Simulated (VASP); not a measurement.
# SiO2 (P3_221) in VASP: single point with PBE

Aim: the single point of SiO2 with PBE.

All numbers are computed with VASP 6.6.1; they aren't measurements. Logs are shortened: lines on timing, memory, paths and dates and some standing lists are left out, and cuts for length are marked.

**1. The cell of the first run**

The structure is trigonal, space group P3_221 (No. 154). Conventional cell: a = 4.866 Å, b = 4.866 Å, c = 5.366 Å, α = 90.00°, β = 90.00°, γ = 120.00°. Within 2.2 Å of Si (site symmetry 2) lie 4 O at 1.62 to 1.63 Å. O (site symmetry 1) has 2 Si at 1.62 to 1.63 Å within 2.2 Å.

**2. Single point, PBE (strained cell)**

Input file INCAR:

```
PREC = Accurate
ENCUT = 600
EDIFF = 1E-6
ISMEAR = 0
SIGMA = 0.02
LREAL = F
LASPH = T
NELM = 120
ALGO = Normal
ISIF = 2
LWAVE = F
LCHARG = F
GGA = PE
NBANDS = 34
GGA_COMPAT = F
```

Input file KPOINTS:

```
regular mesh
0
Gamma
  6 6 4
```

Input file POSCAR:

```
SiO2
1.0
    4.8664474356      0.0000000000      0.0000000000
   -2.4332237178      4.2144671054      0.0000000000
    0.0000000000      0.0000000000      5.3655947805
Si O
3 6
Direct
    0.4616817654      0.0000000000      0.6666666667
    0.0000000000      0.4616817654      0.3333333333
    0.5383182346      0.5383182346      0.0000000000
    0.4077487933      0.2810346467      0.7739465206
    0.2810346467      0.4077487933      0.2260534794
    0.7189653533      0.1267141467      0.4406131872
    0.5922512067      0.8732858533      0.8927201461
    0.8732858533      0.5922512067      0.1072798539
    0.1267141467      0.7189653533      0.5593868128
```

Potentials or basis: VASP PAW PBE potentials, release 64 (Si, O).

Command:

```bash
cat potpaw_PBE.64/Si/POTCAR potpaw_PBE.64/O/POTCAR > POTCAR
mpirun -np 1 vasp_std > vasp.out
```

OUTCAR:

```text
PREC = Accurate
   ENCUT = 600
   EDIFF = 1E-6
   ISMEAR = 0
   LREAL = F
   LASPH = T
   NELM = 120
   ISIF = 2
   GGA = PE

 ion  position               nearest neighbor table
   1  0.462  0.000  0.667-   9 1.62   4 1.62   7 1.63   6 1.63   3 3.04   3 3.04   2 3.04   2 3.04

   2  0.000  0.462  0.333-   6 1.62   5 1.62   8 1.63   9 1.63   3 3.04   3 3.04   1 3.04   1 3.04

   3  0.538  0.538  0.000-   7 1.62   8 1.62   4 1.63   5 1.63   1 3.04   1 3.04   2 3.04   2 3.04

   4  0.408  0.281  0.774-   1 1.62   3 1.63
   5  0.281  0.408  0.226-   2 1.62   3 1.63
   6  0.719  0.127  0.441-   2 1.62   1 1.63
   7  0.592  0.873  0.893-   3 1.62   1 1.63
   8  0.873  0.592  0.107-   3 1.62   2 1.63
   9  0.127  0.719  0.559-   1 1.62   2 1.63

  LATTYP: Found a hexagonal cell.
 ALAT       =     4.8664474356
 C/A-ratio  =     1.1025691434

  Lattice vectors:

 A1 = (   4.8664474356,   0.0000000000,   0.0000000000)
 A2 = (  -2.4332237178,   4.2144671054,   0.0000000000)
 A3 = (   0.0000000000,   0.0000000000,   5.3655947805)

Analysis of symmetry for initial positions (statically):
=====================================================================
 Subroutine PRICEL returns:
 Original cell was already a primitive cell.

 Routine SETGRP: Setting up the symmetry group for a
 hexagonal supercell.

 Subroutine GETGRP returns: Found  6 space group operations
 (whereof  2 operations were pure point group operations)
 out of a pool of 24 trial point group operations.

The static configuration has the point symmetry C_2 .
 The point group associated with its full space group is D_3 .

Analysis of symmetry for dynamics (positions and initial velocities):
=====================================================================
 Subroutine PRICEL returns:
 Original cell was already a primitive cell.

 Routine SETGRP: Setting up the symmetry group for a
 hexagonal supercell.

 Subroutine GETGRP returns: Found  6 space group operations
 (whereof  2 operations were pure point group operations)
 out of a pool of 24 trial point group operations.

The dynamic configuration has the point symmetry C_2 .
 The point group associated with its full space group is D_3 .

 Subroutine INISYM returns: Found  6 space group operations
 (whereof  2 operations are pure point group operations),
 and found     1 'primitive' translations

----------------------------------------------------------------------------------------

                                     Primitive cell

  volume of cell :     110.0456

  direct lattice vectors                    reciprocal lattice vectors
     4.866447436  0.000000000  0.000000000     0.205488709  0.118638961  0.000000000
    -2.433223718  4.214467105  0.000000000     0.000000000  0.237277923  0.000000000
     0.000000000  0.000000000  5.365594781     0.000000000  0.000000000  0.186372628

  length of vectors
     4.866447436  4.866447436  5.365594781     0.237277923  0.237277923  0.186372628

  position of ions in fractional coordinates (direct lattice)
     0.461681765  0.000000000  0.666666667
     1.000000000  0.461681765  0.333333333
     0.538318235  0.538318235  0.000000000
     0.407748793  0.281034647  0.773946521
     0.281034647  0.407748793  0.226053479
     0.718965353  0.126714147  0.440613187
     0.592251207  0.873285853  0.892720146
     0.873285853  0.592251207  0.107279854
     0.126714147  0.718965353  0.559386813

  ion indices of the primitive-cell ions
   primitive index   ion index
                 1           1
                 2           2
                 3           3
                 4           4
                 5           5
                 6           6
                 7           7
                 8           8
                 9           9

----------------------------------------------------------------------------------------

 KPOINTS: regular mesh

Automatic generation of k-mesh.
 Grid dimensions read from file:
 generate k-points for:    6    6    4

 Generating k-lattice:

  Cartesian coordinates                     Fractional coordinates (reciprocal lattice)
     0.034248118  0.019773160  0.000000000     0.166666667 -0.000000000  0.000000000
     0.000000000  0.039546320  0.000000000     0.000000000  0.166666667  0.000000000
     0.000000000  0.000000000  0.046593157     0.000000000  0.000000000  0.250000000

  Length of vectors
     0.039546320  0.039546320  0.046593157

  Shift w.r.t. Gamma in fractional coordinates (k-lattice)
     0.000000000  0.000000000  0.000000000

 Subroutine IBZKPT returns following result:
 ===========================================

 Found     24 irreducible k-points:

 Following reciprocal coordinates:
            Coordinates               Weight
  0.000000  0.000000  0.000000      1.000000
  0.166667  0.000000  0.000000      6.000000
  0.333333  0.000000  0.000000      6.000000
  0.500000  0.000000  0.000000      3.000000
  0.166667  0.166667  0.000000      6.000000
  0.333333  0.166667  0.000000     12.000000
[... 16 lines left out ...]
  0.333333  0.166667  0.500000     12.000000
  0.333333  0.333333  0.500000      2.000000
   k-points           NKPTS =     24   k-points in BZ     NKDIM =     24   number of bands    NBANDS=     34
   number of dos      NEDOS =    301   number of ions     NIONS =      9
   total plane-waves  NPLWV =  76800
   dimension x,y,z NGX =    40 NGY =   40 NGZ =   48
   dimension x,y,z NGXF=    80 NGYF=   80 NGZF=   96
   ions per type =               3   6
   NGX,Y,Z   is equivalent  to a cutoff of  13.66, 13.66, 14.87 a.u.
   NGXF,Y,Z  is equivalent  to a cutoff of  27.33, 27.33, 29.74 a.u.
 SYSTEM =  unknown system
   PREC   = accura    normal or accurate (medium, high low for compatibility)
   ISTART =      0    job   : 0-new  1-cont  2-samecut
   ICHARG =      2    charge: 1-file 2-atom 10-const
   ISPIN  =      1    spin polarized calculation?
   LNONCOLLINEAR =      F non collinear calculations
   LSORBIT =      F    spin-orbit coupling
   LASPH  =      T    aspherical Exc in radial PAW
   ENCUT  =  600.0 eV  44.10 Ry    6.64 a.u.   9.72  9.72 10.72*2*pi/ulx,y,z
   NELM   =    120;   NELMIN=  2; NELMDL= -5     # of ELM steps
   EDIFF  = 0.1E-05   stopping-criterion for ELM
   LREAL  =      F    real-space projection
   EDIFFG = 0.1E-04   stopping-criterion for IOM
   NSW    =      0    number of steps for IOM
   IBRION =     -1    ionic relax: 0-MD 1-quasi-New 2-CG
   NFREE  =      0    steps in history (QN), initial steepest desc. (CG)
   ISIF   =      2    stress and relaxation
   ISYM   =      2    0-nonsym 1-usesym 2-fastsym
   POTIM  = 0.5000    time-step for ionic-motion
   TEBEG  =    0.0;   TEEND  =   0.0 temperature during run
   PSTRESS=    0.0 pullay stress
   NELECT =      48.0000    total number of electrons
   NUPDOWN=      -1.0000    fix difference up-down
   EMIN   =  10.00;   EMAX   =-10.00  energy-range for DOS
   EFERMI =   0.00;   METHOD = LEGACY
   ISMEAR =     0;   SIGMA  =   0.02  broadening in eV -4-tet -1-fermi 0-gaus
   EFERMI_NEDOS =   21; number of points for ismear=-14 and -15
   IALGO  =     38    algorithm
   IMIX   =      4    mixing-type and parameters
     AMIX     =   0.40;   BMIX     =  1.00
     AMIX_MAG =   1.60;   BMIX_MAG =  1.00
  volume/ion in A,a.u.               =      12.23        82.51
  Fermi-wavevector in a.u.,A,eV,Ry     =   1.241550  2.346190 20.972668  1.541448
  Thomas-Fermi vector in A             =   2.375943
   LORBIT       =      0    0 simple, 1 ext, 2 COOP (PROOUT), +10 PAW based schemes
   GGA     = PE    functional components
   LHFCALC =     F    Hartree Fock is set to
   AEXX    =    0.0000 exact exchange contribution
   IVDW    =     0    specifies the selected vdW correction
   LEPSILON=     F    determine dielectric tensor
   LRPA    =     F    only Hartree local field effects (RPA)
 non-spin polarized calculation
 Gauss-broadening in eV      SIGMA  =   0.02
  energy-cutoff  :      600.00
  volume of cell :      110.05
 maximum number of plane-waves:      3690
 NGX is ok and might be reduce to    40
   NGX = 19   NGY = 19   NGZ = 21

 number of electron      48.0000009 magnetization

 Free energy of the ion-electron system (eV)
  ---------------------------------------------------
  ext. energy  EPLUGINS =         0.00000000
  ---------------------------------------------------
  free energy    TOTEN  =       -71.04202737 eV

  energy without entropy =      -71.04202737  energy(sigma->0) =      -71.04202737

 E-fermi :   1.4678     XC(G=0):  -9.4126

 val. band max:        1.3360235533   @ k =   0.3333   0.3333   0.0000
 cond. band min:       7.2607708715   @ k =   0.0000   0.0000   0.0000
 fundamental gap:      5.9247473182
 Fermi energy:         1.4677768898

 k-point     1 :       0.0000    0.0000    0.0000
  band No.  band energies     occupation
      1     -18.0328      2.00000
      2     -16.4915      2.00000
      3     -16.4915      2.00000
      4     -15.8475      2.00000
      5     -15.8475      2.00000
      6     -15.8128      2.00000
[... 26 lines left out ...]
     33      13.5002      0.00000
     34      13.7257      0.00000

 k-point     2 :       0.1667    0.0000    0.0000
  band No.  band energies     occupation
      1     -17.9480      2.00000
      2     -16.5763      2.00000
      3     -16.4806      2.00000
      4     -15.8853      2.00000
      5     -15.8639      2.00000
      6     -15.8148      2.00000
[... 26 lines left out ...]
     33      13.4278      0.00000
     34      13.8092      0.00000
[... 775 lines left out ...]
     33      12.7180      0.00000
     34      13.1628      0.00000

 k-point    24 :       0.3333    0.3333    0.5000
  band No.  band energies     occupation
      1     -17.4026      2.00000
      2     -16.7934      2.00000
      3     -16.7934      2.00000
      4     -15.9615      2.00000
      5     -15.9093      2.00000
      6     -15.9093      2.00000
[... 26 lines left out ...]
     33      13.0051      0.00000
     34      13.0078      0.00000

------------------------ aborting loop because EDIFF is reached ----------------------------------------

  FORCE on cell =-STRESS in cart. coord.  units (eV):
  Direction    XX          YY          ZZ          XY          YZ          ZX
  --------------------------------------------------------------------------------------
  -------------------------------------------------------------------------------------
  Total        2.2913491      2.2913491      2.5455904     -0.0000000      0.0000000      0.0000000
  in kB       33.3602473     33.3602473     37.0618014     -0.0000000      0.0000000      0.0000000
  external PRESSURE =      34.5940986 kB  Pullay stress =       0.0000000 kB

 VOLUME and BASIS-vectors are now :
 -----------------------------------------------------------------------------
  energy-cutoff  :      600.00
  volume of cell :      110.05
      direct lattice vectors                 reciprocal lattice vectors
     4.866447436  0.000000000  0.000000000     0.205488709  0.118638961  0.000000000
    -2.433223718  4.214467105  0.000000000     0.000000000  0.237277923  0.000000000
     0.000000000  0.000000000  5.365594781     0.000000000  0.000000000  0.186372628

 POSITION                                       TOTAL-FORCE (eV/Angst)
 -----------------------------------------------------------------------------------
      2.24675      0.00000      3.57706        -0.016445     -0.000000     -0.000000
     -1.12338      1.94574      1.78853         0.008222     -0.014242     -0.000000
      1.30985      2.26872      0.00000         0.008222      0.014242     -0.000000
      1.30047      1.18441      4.15268         0.008766      0.004212      0.007043
      0.37550      1.71844      1.21291        -0.000735      0.009698     -0.007043
      3.19048      0.53403      2.36415        -0.008031      0.005486      0.007043
      0.75726      3.68043      4.78997        -0.008031     -0.005486     -0.007043
      2.80872      2.49602      0.57562        -0.000735     -0.009698      0.007043
     -1.13276      3.03006      3.00144         0.008766     -0.004212     -0.007043
 -----------------------------------------------------------------------------------
    total drift:                               -0.000001     -0.000002      0.000000

  FREE ENERGIE OF THE ION-ELECTRON SYSTEM (eV)
  ---------------------------------------------------
  free  energy   TOTEN  =       -71.0420273724 eV

  energy  without entropy=      -71.0420273724  energy(sigma->0) =      -71.04202737
```

Run time: 3 min. Hardware: 1 thread of Intel Xeon (Emerald Rapids), shared host; peak memory 0.29 GiB.

What came out:

```yaml
Free_energy: -71.0420 eV
Pressure: 3.5 GPa
Largest_force: 0.016 eV/Å
Band_gap_on_the_k_mesh: 5.92 eV (least direct gap 6.18 eV)
```

Forces on the atoms (eV/Å):
```
Si  -0.016  0.000  0.000
Si   0.008 -0.014  0.000
Si   0.008  0.014  0.000
O    0.009  0.004  0.007
O   -0.001  0.010 -0.007
O   -0.008  0.005  0.007
O   -0.008 -0.005 -0.007
O   -0.001 -0.010  0.007
O    0.009 -0.004 -0.007
```

Caveat: the cell differs from its parent crystal (strained cell); the cell stands under pressure. A k mesh can miss the band edges.
